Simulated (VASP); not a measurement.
A run of VASP 6.6.1:

Contents of POSCAR:

```
K3Pt
1.0
    0.0000000000      4.0060622458      4.0060622458
    4.0060622458      0.0000000000      4.0060622458
    4.0060622458      4.0060622458      0.0000000000
Pt K
1 3
Direct
    0.0000000000      0.0000000000      0.0000000000
    0.5000000000      0.5000000000      0.5000000000
    0.2500000000      0.2500000000      0.2500000000
    0.7500000000      0.7500000000      0.7500000000
```

File INCAR.step1:

```
PREC = Accurate
ENCUT = 550
ISMEAR = 1
SIGMA = 0.1
LREAL = F
LASPH = T
NELM = 120
NBANDS = 26
GGA = PE
ALGO = Normal
EDIFF = 1E-5
LWAVE = T
LCHARG = F
GGA_COMPAT = F
```

The input INCAR.step2:

```
PREC = Accurate
ENCUT = 550
EDIFF = 1E-6
ISMEAR = 1
SIGMA = 0.1
LREAL = F
LASPH = T
NELM = 120
ALGO = Normal
ISIF = 2
LWAVE = F
LCHARG = F
METAGGA = R2SCAN
LMIXTAU = T
IVDW = 13
VDW_S6 = 1.0
VDW_S8 = 0.6018749
VDW_A1 = 0.51559235
VDW_A2 = 5.77342911
NBANDS = 26
ISTART = 1
GGA_COMPAT = F
```

Contents of KPOINTS:

```
Automatic mesh
0
Gamma
  5 5 5
```

Potentials or basis: VASP PAW PBE potentials, release 64 (Pt, K_sv).

Command:

```bash
$ cat potpaw_PBE.64/Pt/POTCAR potpaw_PBE.64/K_sv/POTCAR > POTCAR
$ cp INCAR.step1 INCAR
$ mpirun -np 1 vasp_std > vasp.out
$ cp INCAR.step2 INCAR
$ mpirun -np 1 vasp_std > vasp.out
```

Hardware: 1 thread of Intel Xeon 8481C (shared host).

Task: Estimate the wall time of this run.

Result: Run time: 5.5 min on 1 thread of Intel Xeon 8481C, with other jobs on the host, peak memory 0.36 GiB. Counts: k points 10.
